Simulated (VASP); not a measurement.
# Si32N (a cell with a defect) in VASP: single point with PBE

Aim: the single point of Si32N (a cell with a defect) with PBE.

All numbers are computed with VASP 6.6.1; they aren't measurements. Logs are shortened: lines on timing, memory, paths and dates and some standing lists are left out, and cuts for length are marked.

### Step 1. The cell of the first run

The cell holds a defect, 33 atoms: a = 9.474 Å, b = 9.474 Å, c = 9.474 Å, α = 109.47°, β = 109.47°, γ = 109.47°.

### Step 2. Single point, PBE

Contents of INCAR:

```
PREC = Accurate
ENCUT = 520
EDIFF = 1E-6
ISMEAR = -1
SIGMA = 0.01
LREAL = Auto
LASPH = T
NELM = 120
ALGO = Normal
ISIF = 2
LWAVE = F
LCHARG = F
GGA = PE
NELECT = 134.0
NBANDS = 88
GGA_COMPAT = F
```

Contents of KPOINTS:

```
regular mesh
0
Gamma
  1 1 1
```

Contents of POSCAR:

```
Si32N
1.0
   -5.4697269700      5.4697269700      5.4697269700
    5.4697269700     -5.4697269700      5.4697269700
    5.4697269700      5.4697269700     -5.4697269700
Si N
32 1
Direct
    0.0011302209      0.0021507472      0.2346513833
   -0.0003650091      0.2587647442     -0.0240959011
    0.0022787243      0.4951418992      0.7117954921
   -0.1271133831      0.8058549401      0.5003339317
    0.2465368029     -0.0040140029     -0.0128985414
    0.2779238357      0.2738754618      0.7499846926
    0.2536347806      0.4921230099      0.4722914899
    0.2074003888      0.7414483433      0.2209087413
    0.5021201268      0.0088838986      0.7824879603
    0.5091931490      0.2568644665      0.5022821093
    0.5107533731      0.4931954583      0.2380455198
    0.5002991036      0.7625271833      0.0169368600
    0.6836368653     -0.0655389203      0.4939019836
    0.7774069023      0.2604542252      0.2774972148
    0.7553895327      0.4930144621      0.0082874338
    0.7507313477      0.7429090195      0.7687807861
    0.0213754728      0.0672341603      0.5003117185
    0.0051173487      0.2492834665      0.2261515075
   -0.0158561845      0.4987253505     -0.0422627128
   -0.0112229551      0.7566874037      0.7345192954
    0.2571164900      0.0090847313      0.2435209303
    0.2519746429      0.2458874104     -0.0180512666
    0.2747397646      0.5214399212      0.7402140038
    0.1699583919      0.6914546230      0.4375441431
    0.5173513259      0.0248670547      0.0374887999
    0.5178054619      0.2489485321      0.7556876280
    0.5178051876      0.5047850679      0.4982953473
    0.4469995511      0.7117344287      0.2280798487
    0.7402585215     -0.0087998908      0.7707894787
    0.8372917012      0.1979988226      0.5023684939
    0.8473611252      0.5457806242      0.2991697774
    0.7466171570      0.7411350735      0.0191924571
    0.2955600908     -0.1464771467      0.6461136030
```

Potentials or basis: VASP PAW PBE potentials, release 64 (Si, N).

The run is started by

```console
$ cat potpaw_PBE.64/Si/POTCAR potpaw_PBE.64/N/POTCAR > POTCAR
$ mpirun -np 1 vasp_gam > vasp.out
```

OUTCAR:

```text
PREC = Accurate
   ENCUT = 520
   EDIFF = 1E-6
   ISMEAR = -1
   LREAL = Auto
   LASPH = T
   NELM = 120
   ISIF = 2
   GGA = PE
   NELECT = 134.0

 ion  position               nearest neighbor table
   1  0.001  0.002  0.235-  17 2.31  32 2.34  18 2.36  21 2.38
   2  1.000  0.259  0.976-  29 2.37  19 2.38  18 2.39  22 2.42
   3  0.002  0.495  0.712-  30 2.36  19 2.38  23 2.42  20 2.47
   4  0.873  0.806  0.500-  20 2.40  17 2.41  31 2.43  13 2.48  11 3.06
   5  0.247  0.996  0.987-  25 2.35  21 2.36  22 2.37  20 2.37
   6  0.278  0.274  0.750-  17 2.29  26 2.35  22 2.38  23 2.39
   7  0.254  0.492  0.472-  18 2.33  24 2.35  27 2.39  23 2.39
   8  0.207  0.741  0.221-  19 2.32  21 2.34  28 2.36  24 2.36
   9  0.502  0.009  0.782-  33 1.67  25 2.32  26 2.33  29 2.35  24 3.15
  10  0.509  0.257  0.502-  27 2.34  21 2.40  26 2.40
  11  0.511  0.493  0.238-  28 2.36  27 2.41  22 2.41  31 2.88   4 3.06
  12  0.500  0.763  0.017-  25 2.37  28 2.38  23 2.38  32 2.40
  13  0.684  0.934  0.494-  28 2.32  29 2.32  30 2.39   4 2.48  17 2.99
  14  0.777  0.260  0.277-  25 2.33  30 2.34  18 2.39  31 2.48
  15  0.755  0.493  0.008-  26 2.32  32 2.35  19 2.36  31 2.41
  16  0.751  0.743  0.769-  20 2.35  27 2.36  29 2.38  32 2.39
  17  0.021  0.067  0.500-   6 2.29   1 2.31   4 2.41  30 2.45  13 2.99
  18  0.005  0.249  0.226-   7 2.33   1 2.36   2 2.39  14 2.39
  19  0.984  0.499  0.958-   8 2.32  15 2.36   3 2.38   2 2.38
  20  0.989  0.757  0.735-  16 2.35   5 2.37   4 2.40   3 2.47
  21  0.257  0.009  0.244-   8 2.34   5 2.36   1 2.38  10 2.40
  22  0.252  0.246  0.982-   5 2.37   6 2.38  11 2.41   2 2.42
  23  0.275  0.521  0.740-  12 2.38   6 2.39   7 2.39   3 2.42
  24  0.170  0.691  0.438-  33 1.69   7 2.35   8 2.36  31 2.50   9 3.15
  25  0.517  0.025  0.037-   9 2.32  14 2.33   5 2.35  12 2.37
  26  0.518  0.249  0.756-  15 2.32   9 2.33   6 2.35  10 2.40
  27  0.518  0.505  0.498-  10 2.34  16 2.36   7 2.39  11 2.41
  28  0.447  0.712  0.228-  13 2.32   8 2.36  11 2.36  12 2.38
  29  0.740  0.991  0.771-  13 2.32   9 2.35   2 2.37  16 2.38
  30  0.837  0.198  0.502-  14 2.34   3 2.36  13 2.39  17 2.45
  31  0.847  0.546  0.299-  15 2.41   4 2.43  14 2.48  24 2.50  11 2.88
  32  0.747  0.741  0.019-   1 2.34  15 2.35  16 2.39  12 2.40
  33  0.296  0.854  0.646-   9 1.67  24 1.69

  LATTYP: Found a body centered cubic cell.
 ALAT       =    10.9394539400

  Lattice vectors:

 A1 = (  -5.4697269700,   5.4697269700,   5.4697269700)
 A2 = (   5.4697269700,  -5.4697269700,   5.4697269700)
 A3 = (   5.4697269700,   5.4697269700,  -5.4697269700)

Analysis of symmetry for initial positions (statically):
=====================================================================
 Subroutine PRICEL returns:
 Original cell was already a primitive cell.

 Routine SETGRP: Setting up the symmetry group for a
 body centered cubic supercell.

 Subroutine GETGRP returns: Found  1 space group operations
 (whereof  1 operations were pure point group operations)
 out of a pool of 48 trial point group operations.

The static configuration has the point symmetry C_1 .

Analysis of symmetry for dynamics (positions and initial velocities):
=====================================================================
 Subroutine PRICEL returns:
 Original cell was already a primitive cell.

 Routine SETGRP: Setting up the symmetry group for a
 body centered cubic supercell.

 Subroutine GETGRP returns: Found  1 space group operations
 (whereof  1 operations were pure point group operations)
 out of a pool of 48 trial point group operations.

The dynamic configuration has the point symmetry C_1 .

 Subroutine INISYM returns: Found  1 space group operations
 (whereof  1 operations are pure point group operations),
 and found     1 'primitive' translations

----------------------------------------------------------------------------------------

                                     Primitive cell

  volume of cell :     654.5713

  direct lattice vectors                    reciprocal lattice vectors
    -5.469726970  5.469726970  5.469726970     0.000000000  0.091412241  0.091412241
     5.469726970 -5.469726970  5.469726970     0.091412241  0.000000000  0.091412241
     5.469726970  5.469726970 -5.469726970     0.091412241  0.091412241  0.000000000

  length of vectors
     9.473845016  9.473845016  9.473845016     0.129276431  0.129276431  0.129276431

  position of ions in fractional coordinates (direct lattice)
     0.001130221  0.002150747  0.234651383
     0.999634991  0.258764744  0.975904099
     0.002278724  0.495141899  0.711795492
     0.872886617  0.805854940  0.500333932
     0.246536803  0.995985997  0.987101459
     0.277923836  0.273875462  0.749984693
[... 25 lines left out ...]
     0.746617157  0.741135073  0.019192457
     0.295560091  0.853522853  0.646113603

  ion indices of the primitive-cell ions
   primitive index   ion index
                 1           1
                 2           2
                 3           3
                 4           4
                 5           5
                 6           6
[... 25 lines left out ...]
                32          32
                33          33

----------------------------------------------------------------------------------------

 KPOINTS: regular mesh

Automatic generation of k-mesh.
 Grid dimensions read from file:
 generate k-points for:    1    1    1

 Generating k-lattice:

  Cartesian coordinates                     Fractional coordinates (reciprocal lattice)
     0.000000000  0.091412241  0.091412241     1.000000000  0.000000000  0.000000000
     0.091412241  0.000000000  0.091412241     0.000000000  1.000000000  0.000000000
     0.091412241  0.091412241  0.000000000     0.000000000  0.000000000  1.000000000

  Length of vectors
     0.129276431  0.129276431  0.129276431

  Shift w.r.t. Gamma in fractional coordinates (k-lattice)
     0.000000000  0.000000000  0.000000000

 Subroutine IBZKPT returns following result:
 ===========================================

 Found      1 irreducible k-points:

 Following reciprocal coordinates:
            Coordinates               Weight
  0.000000  0.000000  0.000000      1.000000
   k-points           NKPTS =      1   k-points in BZ     NKDIM =      1   number of bands    NBANDS=     88
   number of dos      NEDOS =    301   number of ions     NIONS =     33
   total plane-waves  NPLWV = 343000
   dimension x,y,z NGX =    70 NGY =   70 NGZ =   70
   dimension x,y,z NGXF=   140 NGYF=  140 NGZF=  140
   ions per type =              32   1
   NGX,Y,Z   is equivalent  to a cutoff of  12.28, 12.28, 12.28 a.u.
   NGXF,Y,Z  is equivalent  to a cutoff of  24.57, 24.57, 24.57 a.u.
 SYSTEM =  unknown system
   PREC   = accura    normal or accurate (medium, high low for compatibility)
   ISTART =      0    job   : 0-new  1-cont  2-samecut
   ICHARG =      2    charge: 1-file 2-atom 10-const
   ISPIN  =      1    spin polarized calculation?
   LNONCOLLINEAR =      F non collinear calculations
   LSORBIT =      F    spin-orbit coupling
   LASPH  =      T    aspherical Exc in radial PAW
   ENCUT  =  520.0 eV  38.22 Ry    6.18 a.u.  17.62 17.62 17.62*2*pi/ulx,y,z
   NELM   =    120;   NELMIN=  2; NELMDL= -5     # of ELM steps
   EDIFF  = 0.1E-05   stopping-criterion for ELM
   LREAL  =      T    real-space projection
   EDIFFG = 0.1E-04   stopping-criterion for IOM
   NSW    =      0    number of steps for IOM
   IBRION =     -1    ionic relax: 0-MD 1-quasi-New 2-CG
   NFREE  =      0    steps in history (QN), initial steepest desc. (CG)
   ISIF   =      2    stress and relaxation
   ISYM   =      2    0-nonsym 1-usesym 2-fastsym
   POTIM  = 0.5000    time-step for ionic-motion
   TEBEG  =    0.0;   TEEND  =   0.0 temperature during run
   PSTRESS=    0.0 pullay stress
   NELECT =     134.0000    total number of electrons
   NUPDOWN=      -1.0000    fix difference up-down
   EMIN   =  10.00;   EMAX   =-10.00  energy-range for DOS
   EFERMI =   0.00;   METHOD = LEGACY
   ISMEAR =    -1;   SIGMA  =   0.01  broadening in eV -4-tet -1-fermi 0-gaus
   EFERMI_NEDOS =   21; number of points for ismear=-14 and -15
   IALGO  =     38    algorithm
   IMIX   =      4    mixing-type and parameters
     AMIX     =   0.40;   BMIX     =  1.00
     AMIX_MAG =   1.60;   BMIX_MAG =  1.00
  volume/ion in A,a.u.               =      19.84       133.86
  Fermi-wavevector in a.u.,A,eV,Ry     =   0.964845  1.823292 12.666010  0.930925
  Thomas-Fermi vector in A             =   2.094511
   LORBIT       =      0    0 simple, 1 ext, 2 COOP (PROOUT), +10 PAW based schemes
   GGA     = PE    functional components
   LHFCALC =     F    Hartree Fock is set to
   AEXX    =    0.0000 exact exchange contribution
   IVDW    =     0    specifies the selected vdW correction
   LEPSILON=     F    determine dielectric tensor
   LRPA    =     F    only Hartree local field effects (RPA)
 non-spin polarized calculation
  energy-cutoff  :      520.00
  volume of cell :      654.57
 maximum number of plane-waves:      8775
 NGX is ok and might be reduce to    70

 number of electron     134.0000000 magnetization

 Free energy of the ion-electron system (eV)
  ---------------------------------------------------
  ext. energy  EPLUGINS =         0.00000000
  ---------------------------------------------------
  free energy    TOTEN  =      -170.02822429 eV

  energy without entropy =     -170.02822429  energy(sigma->0) =     -170.02822429

 E-fermi :   5.8370     XC(G=0):  -9.4705

 val. band max:        5.5946632876   @ k =   0.0000   0.0000   0.0000
 cond. band min:       6.2172433992   @ k =   0.0000   0.0000   0.0000
 fundamental gap:      0.6225801116
 Fermi energy:         5.8369693714

 k-point     1 :       0.0000    0.0000    0.0000
  band No.  band energies     occupation
      1      -9.2405      2.00000
      2      -6.1827      2.00000
      3      -4.6787      2.00000
      4      -4.6064      2.00000
      5      -4.5364      2.00000
      6      -4.3022      2.00000
[... 71 lines left out ...]
     78       7.7972      0.00000
     79       7.8531      0.00000
 [bands above 79 left out]

------------------------ aborting loop because EDIFF is reached ----------------------------------------

  FORCE on cell =-STRESS in cart. coord.  units (eV):
  Direction    XX          YY          ZZ          XY          YZ          ZX
  --------------------------------------------------------------------------------------
  -------------------------------------------------------------------------------------
  Total        8.2025010      4.4594138     10.1516668      7.1249730      5.7506442      1.4341245
  in kB       20.0770516     10.9151931     24.8479750     17.4396140     14.0757046      3.5102698
  external PRESSURE =      18.6134066 kB  Pullay stress =       0.0000000 kB

 VOLUME and BASIS-vectors are now :
 -----------------------------------------------------------------------------
  energy-cutoff  :      520.00
  volume of cell :      654.57
      direct lattice vectors                 reciprocal lattice vectors
    -5.469726970  5.469726970  5.469726970     0.000000000  0.091412241  0.091412241
     5.469726970 -5.469726970  5.469726970     0.091412241  0.000000000  0.091412241
     5.469726970  5.469726970 -5.469726970     0.091412241  0.091412241  0.000000000

 POSITION                                       TOTAL-FORCE (eV/Angst)
 -----------------------------------------------------------------------------------
      1.28906      1.27790     -1.26553         0.077305      0.048042      0.046052
      1.28557      9.39029      1.54517        -0.068181     -0.003089      0.030244
      6.58915      1.19750     -1.17257         0.075466      0.080842      0.052682
      2.37005      3.10333      6.44557         0.067912      0.044590     -0.087810
      9.49846      1.29989      1.39708         0.034565      0.022518     -0.087423
      4.08007      4.12436     -1.08402        -0.026098      0.029925      0.019739
[... 25 lines left out ...]
      0.07499      0.13496      8.03262         0.053622      0.069497      0.083740
      6.58597      0.48216      2.75110        -0.120320     -0.668633     -0.468945
 -----------------------------------------------------------------------------------
    total drift:                                0.002089     -0.004118      0.003719

  FREE ENERGIE OF THE ION-ELECTRON SYSTEM (eV)
  ---------------------------------------------------
  free  energy   TOTEN  =      -170.0282242876 eV

  energy  without entropy=     -170.0282242876  energy(sigma->0) =     -170.02822429
```

Run time: 2.6 min. Hardware: 1 thread of AMD EPYC (Zen 4), shared host; peak memory 0.6 GiB.

What came out:

```yaml
Free_energy: -170.0282 eV
Largest_force: 0.826 eV/Å
```

Forces on the atoms (eV/Å):
```
Si   0.077  0.048  0.046
Si  -0.068 -0.003  0.030
Si   0.075  0.081  0.053
Si   0.068  0.045 -0.088
Si   0.035  0.023 -0.087
Si  -0.026  0.030  0.020
Si  -0.128 -0.031 -0.192
Si  -0.028  0.121  0.019
Si   0.171 -0.207  0.212
Si  -0.091  0.139  0.071
Si   0.009 -0.033 -0.032
Si   0.000  0.016  0.109
Si  -0.311  0.336 -0.143
Si  -0.057 -0.096  0.016
Si   0.090  0.051  0.077
Si   0.019 -0.047 -0.094
Si   0.305 -0.257  0.160
Si  -0.051 -0.093 -0.012
Si   0.022  0.065  0.014
Si   0.092  0.005 -0.083
Si   0.038  0.114 -0.026
Si  -0.052  0.016 -0.009
Si   0.029  0.071  0.018
Si  -0.053  0.211  0.052
Si  -0.037 -0.117  0.016
Si   0.055  0.069  0.135
Si  -0.053  0.000 -0.071
Si  -0.045  0.020  0.083
Si  -0.009 -0.003 -0.021
Si  -0.053  0.087  0.188
Si   0.045 -0.061 -0.074
Si   0.054  0.069  0.084
N   -0.120 -0.669 -0.469
```

Levels at points of the mesh, in eV from the Fermi level:
| k point | band 64 | band 65 | band 66 | band 67 | band 68 | band 69 | band 70 | band 71 |
| --- | --- | --- | --- | --- | --- | --- | --- | --- |
| (0.00, 0.00, 0.00) | -0.77 | -0.66 | -0.49 | -0.24 | 0.38 | 0.58 | 0.71 | 0.93 |

Caveat: the k points lie up to 0.81 Å⁻¹ apart, too coarse for converged energies, forces and pressures; the cell carries a net charge on a neutralising background, which shifts energy and pressure; the cell is charged against a uniform background, so pressure and absolute levels hang on convention.
